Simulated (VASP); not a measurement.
# B2P5 in VASP: a series of runs, part 3 of 3

VASP 6.6.1. Earlier steps stand in the parts before.

### Step 4. Single point, PBE

This run uses another cell than the first one, of 13.15 Å³/atom.

File INCAR:

```
SYSTEM = B2P5
ALGO     = Normal         ! electronic algorithm
EDIFF    = 1E-6           ! SCF threshold, eV
ENCUT    = 500            ! plane-wave cutoff, eV
GGA      = PE             ! functional
GGA_COMPAT= .False.      
ISIF     = 2              ! what is computed and relaxed
ISMEAR   = 0              ! smearing method
LASPH    = .True.         ! aspherical terms in the spheres
LCHARG   = .False.        ! write CHGCAR
LREAL    = .False.        ! projectors in reciprocal space
LWAVE    = .False.        ! write WAVECAR
NBANDS   = 24             ! bands
NELM     = 120            ! most SCF steps
PREC     = Accurate       ! precision mode
SIGMA    = 0.2            ! smearing width, eV
```

File KPOINTS:

```
k-points
0
Gamma
  4 4 3
  0 0 0
```

File POSCAR:

```
B2P5
1.0
    4.3943240771      0.0000000026      0.0000000000
   -2.1971620408      3.8055962819      0.0000000000
    0.0000000000      0.0000000000      5.5035939387
B P
2 5
Direct
    0.0000000000      0.0000000000      0.6498421538
    0.0000000000      0.0000000000      0.3501578462
    0.3333333333      0.6666666667      0.2873423522
    0.6666666667      0.3333333333      0.2873423522
    0.6666666667      0.3333333333      0.7126576478
    0.3333333333      0.6666666667      0.7126576478
    0.0000000000      0.0000000000      0.0000000000
```

Potentials or basis: VASP PAW PBE potentials, release 64 (B, P).

Command:

```console
> cat potpaw_PBE.64/B/POTCAR potpaw_PBE.64/P/POTCAR > POTCAR
> mpirun -np 1 vasp_std > vasp.out
```

OUTCAR:

```text
SYSTEM = B2P5
   EDIFF = 1E-6
   ENCUT = 500
   GGA = PE
   ISIF = 2
   ISMEAR = 0
   LASPH = .True.
   LREAL = .False.
   NELM = 120
   PREC = Accurate

 ion  position               nearest neighbor table
   1  0.000  0.000  0.650-   2 1.65   7 1.93   6 2.56   5 2.56   6 2.56   5 2.56   5 2.56   6 2.56

   2  0.000  0.000  0.350-   1 1.65   7 1.93   4 2.56   3 2.56   3 2.56   4 2.56   4 2.56   3 2.56

   3  0.333  0.667  0.287-   6 2.34   4 2.54   4 2.54   4 2.54   2 2.56   2 2.56   2 2.56
   4  0.667  0.333  0.287-   5 2.34   3 2.54   3 2.54   3 2.54   2 2.56   2 2.56   2 2.56
   5  0.667  0.333  0.713-   4 2.34   6 2.54   6 2.54   6 2.54   1 2.56   1 2.56   1 2.56
   6  0.333  0.667  0.713-   3 2.34   5 2.54   5 2.54   5 2.54   1 2.56   1 2.56   1 2.56
   7  0.000  0.000  0.000-   1 1.93   2 1.93

  LATTYP: Found a hexagonal cell.
 ALAT       =     4.3943240771
 C/A-ratio  =     1.2524324201

  Lattice vectors:

 A1 = (   4.3943240771,   0.0000000026,   0.0000000000)
 A2 = (  -2.1971620408,   3.8055962819,   0.0000000000)
 A3 = (   0.0000000000,   0.0000000000,   5.5035939387)

Analysis of symmetry for initial positions (statically):
=====================================================================
 Subroutine PRICEL returns:
 Original cell was already a primitive cell.

 Routine SETGRP: Setting up the symmetry group for a
 hexagonal supercell.

 Subroutine GETGRP returns: Found 24 space group operations
 (whereof 24 operations were pure point group operations)
 out of a pool of 24 trial point group operations.

The static configuration has the point symmetry D_6h.

Analysis of symmetry for dynamics (positions and initial velocities):
=====================================================================
 Subroutine PRICEL returns:
 Original cell was already a primitive cell.

 Routine SETGRP: Setting up the symmetry group for a
 hexagonal supercell.

 Subroutine GETGRP returns: Found 24 space group operations
 (whereof 24 operations were pure point group operations)
 out of a pool of 24 trial point group operations.

The dynamic configuration has the point symmetry D_6h.

 Subroutine INISYM returns: Found 24 space group operations
 (whereof 24 operations are pure point group operations),
 and found     1 'primitive' translations

----------------------------------------------------------------------------------------

                                     Primitive cell

  volume of cell :      92.0367

  direct lattice vectors                    reciprocal lattice vectors
     4.394324077  0.000000003  0.000000000     0.227566284  0.131385455  0.000000000
    -2.197162041  3.805596282  0.000000000    -0.000000000  0.262770910  0.000000000
     0.000000000  0.000000000  5.503593939     0.000000000  0.000000000  0.181699452

  length of vectors
     4.394324077  4.394324077  5.503593939     0.262770910  0.262770910  0.181699452

  position of ions in fractional coordinates (direct lattice)
     0.000000000  0.000000000  0.649842154
     0.000000000  0.000000000  0.350157846
     0.333333333  0.666666667  0.287342352
     0.666666667  0.333333333  0.287342352
     0.666666667  0.333333333  0.712657648
     0.333333333  0.666666667  0.712657648
     0.000000000  0.000000000  0.000000000

  ion indices of the primitive-cell ions
   primitive index   ion index
[... 39 lines left out ...]
  0.250000  0.250000  0.000000      6.000000
  0.000000  0.000000  0.333333      2.000000
  0.250000  0.000000  0.333333     12.000000
  0.500000  0.000000  0.333333      6.000000
  0.250000  0.250000  0.333333     12.000000
   k-points           NKPTS =      8   k-points in BZ     NKDIM =      8   number of bands    NBANDS=     24
   number of dos      NEDOS =    301   number of ions     NIONS =      7
   total plane-waves  NPLWV =  40960
   dimension x,y,z NGX =    32 NGY =   32 NGZ =   40
   dimension x,y,z NGXF=    64 NGYF=   64 NGZF=   80
   ions per type =               2   5
   NGX,Y,Z   is equivalent  to a cutoff of  12.11, 12.11, 12.08 a.u.
   NGXF,Y,Z  is equivalent  to a cutoff of  24.21, 24.21, 24.17 a.u.
 SYSTEM =  B2P5
   PREC   = accura    normal or accurate (medium, high low for compatibility)
   ISTART =      0    job   : 0-new  1-cont  2-samecut
   ICHARG =      2    charge: 1-file 2-atom 10-const
   ISPIN  =      1    spin polarized calculation?
   LNONCOLLINEAR =      F non collinear calculations
   LSORBIT =      F    spin-orbit coupling
   LASPH  =      T    aspherical Exc in radial PAW
   ENCUT  =  500.0 eV  36.75 Ry    6.06 a.u.   8.01  8.01 10.03*2*pi/ulx,y,z
   NELM   =    120;   NELMIN=  2; NELMDL= -5     # of ELM steps
   EDIFF  = 0.1E-05   stopping-criterion for ELM
   LREAL  =      F    real-space projection
   EDIFFG = 0.1E-04   stopping-criterion for IOM
   NSW    =      0    number of steps for IOM
   IBRION =     -1    ionic relax: 0-MD 1-quasi-New 2-CG
   NFREE  =      0    steps in history (QN), initial steepest desc. (CG)
   ISIF   =      2    stress and relaxation
   ISYM   =      2    0-nonsym 1-usesym 2-fastsym
   POTIM  = 0.5000    time-step for ionic-motion
   TEBEG  =    0.0;   TEEND  =   0.0 temperature during run
   PSTRESS=    0.0 pullay stress
   NELECT =      31.0000    total number of electrons
   NUPDOWN=      -1.0000    fix difference up-down
   EMIN   =  10.00;   EMAX   =-10.00  energy-range for DOS
   EFERMI =   0.00;   METHOD = LEGACY
   ISMEAR =     0;   SIGMA  =   0.20  broadening in eV -4-tet -1-fermi 0-gaus
   EFERMI_NEDOS =   21; number of points for ismear=-14 and -15
   IALGO  =     38    algorithm
   IMIX   =      4    mixing-type and parameters
     AMIX     =   0.40;   BMIX     =  1.00
     AMIX_MAG =   1.60;   BMIX_MAG =  1.00
  volume/ion in A,a.u.               =      13.15        88.73
  Fermi-wavevector in a.u.,A,eV,Ry     =   1.139047  2.152487 17.652583  1.297428
  Thomas-Fermi vector in A             =   2.275751
   LORBIT       =      0    0 simple, 1 ext, 2 COOP (PROOUT), +10 PAW based schemes
   GGA     = PE    functional components
   LHFCALC =     F    Hartree Fock is set to
   AEXX    =    0.0000 exact exchange contribution
   IVDW    =     0    specifies the selected vdW correction
   LEPSILON=     F    determine dielectric tensor
   LRPA    =     F    only Hartree local field effects (RPA)
 non-spin polarized calculation
 Gauss-broadening in eV      SIGMA  =   0.20
  energy-cutoff  :      500.00
  volume of cell :       92.04
 maximum number of plane-waves:      2342
   NGX = 17   NGY = 17   NGZ = 21

 number of electron      31.0000003 magnetization

 Free energy of the ion-electron system (eV)
  ---------------------------------------------------
  ext. energy  EPLUGINS =         0.00000000
  ---------------------------------------------------
  free energy    TOTEN  =       -34.21080417 eV

  energy without entropy =      -34.16262328  energy(sigma->0) =      -34.18671373

 E-fermi :   8.3961     XC(G=0): -11.2397

 val. band max:        8.3648793147   @ k =   0.0000   0.0000   0.3333
 cond. band min:       8.4392759691   @ k =   0.0000   0.0000   0.0000
 fundamental gap:      0.0743966544
 Fermi energy:         8.3961128177

 k-point     1 :       0.0000    0.0000    0.0000
  band No.  band energies     occupation
      1      -7.4924      2.00000
      2      -3.9584      2.00000
      3      -2.6463      2.00000
      4      -0.1679      2.00000
      5       1.2648      2.00000
      6       3.0258      2.00000
[... 205 lines left out ...]
     23      12.8499      0.00000
     24      13.1461      0.00000

------------------------ aborting loop because EDIFF is reached ----------------------------------------

  FORCE on cell =-STRESS in cart. coord.  units (eV):
  Direction    XX          YY          ZZ          XY          YZ          ZX
  --------------------------------------------------------------------------------------
  -------------------------------------------------------------------------------------
  Total       -0.0179804     -0.0179804     -0.0964747     -0.0000000      0.0000000      0.0000000
  in kB       -0.3130039     -0.3130039     -1.6794329     -0.0000000      0.0000000      0.0000000
  external PRESSURE =      -0.7684802 kB  Pullay stress =       0.0000000 kB

 VOLUME and BASIS-vectors are now :
 -----------------------------------------------------------------------------
  energy-cutoff  :      500.00
  volume of cell :       92.04
      direct lattice vectors                 reciprocal lattice vectors
     4.394324077  0.000000003  0.000000000     0.227566284  0.131385455  0.000000000
    -2.197162041  3.805596282  0.000000000    -0.000000000  0.262770910  0.000000000
     0.000000000  0.000000000  5.503593939     0.000000000  0.000000000  0.181699452

 POSITION                                       TOTAL-FORCE (eV/Angst)
 -----------------------------------------------------------------------------------
      0.00000      0.00000      3.57647        -0.000000     -0.000000      0.068855
      0.00000      0.00000      1.92713        -0.000000      0.000000     -0.068855
     -0.00000      2.53706      1.58142        -0.000000      0.000000      0.045666
      2.19716      1.26853      1.58142         0.000000      0.000000      0.045666
      2.19716      1.26853      3.92218         0.000000      0.000000     -0.045666
     -0.00000      2.53706      3.92218        -0.000000     -0.000000     -0.045666
      0.00000      0.00000      0.00000         0.000000     -0.000000      0.000000
 -----------------------------------------------------------------------------------
    total drift:                               -0.000000      0.000000      0.000000

  FREE ENERGIE OF THE ION-ELECTRON SYSTEM (eV)
  ---------------------------------------------------
  free  energy   TOTEN  =       -34.2108041727 eV

  energy  without entropy=      -34.1626232823  energy(sigma->0) =      -34.18671373
```

Wall time 25 s (1 thread of Intel Xeon (Emerald Rapids), shared host); peak memory 0.19 GiB.

What came out:

* Free energy: -34.2108 eV
* Pressure: -0.1 GPa
* Largest force: 0.069 eV/Å
* Band gap on the k mesh: zero (an odd number of electrons rules out a gap without spin polarisation)

Forces on the atoms (eV/Å):
```
B    0.000  0.000  0.069
B    0.000  0.000 -0.069
P    0.000  0.000  0.046
P    0.000  0.000  0.046
P    0.000  0.000 -0.046
P    0.000  0.000 -0.046
P    0.000  0.000  0.000
```

Caveat: the k points lie up to 0.41 Å⁻¹ apart, too coarse for converged energies and pressures of a metal; an odd number of electrons without spin polarisation forces a metal; a magnetic or distorted state may lie lower.

### Step 5. Overview

```tsv
cell	k mesh	gap on the mesh (eV)	pressure (GPa)	largest force (eV/Å)
a = 6.210, b = 6.210, c = 3.165 Å, angles 90.0, 90.0, 120.0°, 7 atoms, atomic positions A	3 × 3 × 4	none	-0.1	0.04
a = 4.401, b = 4.401, c = 5.503 Å, angles 90.0, 90.0, 120.0°, 7 atoms, atomic positions B	4 × 4 × 3	none	-0.3	0.05
a = 4.394, b = 4.394, c = 5.504 Å, angles 90.0, 90.0, 120.0°, 7 atoms, atomic positions C	4 × 4 × 3	none	-0.1	0.07
```

Alike in all rows: task single point; level PBE; potentials or basis VASP PAW PBE potentials, release 64 (B, P); no spin polarisation; cutoff (eV) 500; smearing gaussian 0.2 eV.

Caveats: all runs use coarse meshes; an odd number of electrons without spin polarisation forces a metal; a magnetic or distorted state may lie lower.

Absolute energies hang on the potentials; compare differences alone.

The gap in the log of VASP goes by the Fermi energy; the results here count the filled bands.